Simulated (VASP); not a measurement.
A run of VASP 6.6.1 is set up as follows.

File INCAR:

```
SYSTEM = ZrAl14
PREC     = Accurate       ! precision mode
ENCUT    = 400            ! plane-wave cutoff, eV
EDIFF    = 1E-6           ! SCF threshold, eV
ISMEAR   = 1              ! smearing method
SIGMA    = 0.1            ! smearing width, eV
LREAL    = .FALSE.        ! projectors in reciprocal space
LASPH    = .TRUE.         ! aspherical terms in the spheres
NELM     = 120            ! most SCF steps
ALGO     = Normal         ! electronic algorithm
ISIF     = 2              ! what is computed and relaxed
LWAVE    = .FALSE.        ! write WAVECAR
LCHARG   = .FALSE.        ! write CHGCAR
LDIPOL   = .TRUE.       
IDIPOL   = 3            
DIPOL    = 0.5 0.5 0.500
GGA      = PE             ! functional
NBANDS   = 40             ! bands
GGA_COMPAT= .FALSE.      
NELMDL   = -8
```

KPOINTS

```
Automatic mesh
0
G
  6 6 1
  0 0 0
```

Contents of POSCAR:

```
ZrAl14
1.0
    4.2859218586      2.4744781388      0.0000000000
   -4.2859218586      2.4744781388      0.0000000000
    0.0000000000      0.0000000000     21.3318491343
Al Zr
14 1
Direct
    0.0000000000      0.0000000000      0.2809719780
    0.3333333333      0.6666666667      0.2844148432
    0.6666666667      0.3333333333      0.2844148432
    0.3301175156      1.0000000000      0.3923583161
    0.6698824844      0.6698824844      0.3923583161
    0.0000000000      0.3301175156      0.3923583161
    0.6707792185      1.0000000000      0.4996461685
    0.0000000000      0.6707792185      0.4996461685
    0.3292207815      0.3292207815      0.4996461685
    0.3333333333      0.6666666667      0.6042414898
    0.6666666667      0.3333333333      0.6042414898
    0.3886372722      1.0000000000      0.7167678354
    0.6113627278      0.6113627278      0.7167678354
    0.0000000000      0.3886372722      0.7167678354
    0.0000000000      0.0000000000      0.6153842593
```

Potentials or basis: VASP PAW PBE potentials, release 64 (Al, Zr_sv).

The run is started by

```sh
$ cat potpaw_PBE.64/Al/POTCAR potpaw_PBE.64/Zr_sv/POTCAR > POTCAR
$ mpirun -np 1 vasp_std > vasp.out
```

Q: Estimate the band gap on the k mesh.

A: Zero (bands 27 and 28 overlap by 1.23 eV).

Q: Estimate the largest force.

A: 0.025 eV/Å.

Forces in eV/Å, atoms in the order of the input:
```
Al   0.000  0.000  0.003
Al   0.000  0.000  0.014
Al   0.000  0.000  0.014
Al   0.013  0.008 -0.020
Al   0.000 -0.015 -0.020
Al  -0.013  0.008 -0.020
Al  -0.002 -0.001  0.005
Al   0.002 -0.001  0.005
Al   0.000  0.002  0.005
Al   0.000  0.000 -0.008
Al   0.000  0.000 -0.008
Al  -0.005 -0.003  0.014
Al   0.000  0.006  0.014
Al   0.005 -0.003  0.014
Zr   0.000  0.000 -0.009
```

Run time: the PBE single point behind this (15 atoms in its input) took 2.7 min of wall time on one MPI rank of Intel Xeon (Emerald Rapids). The host was shared with other jobs.
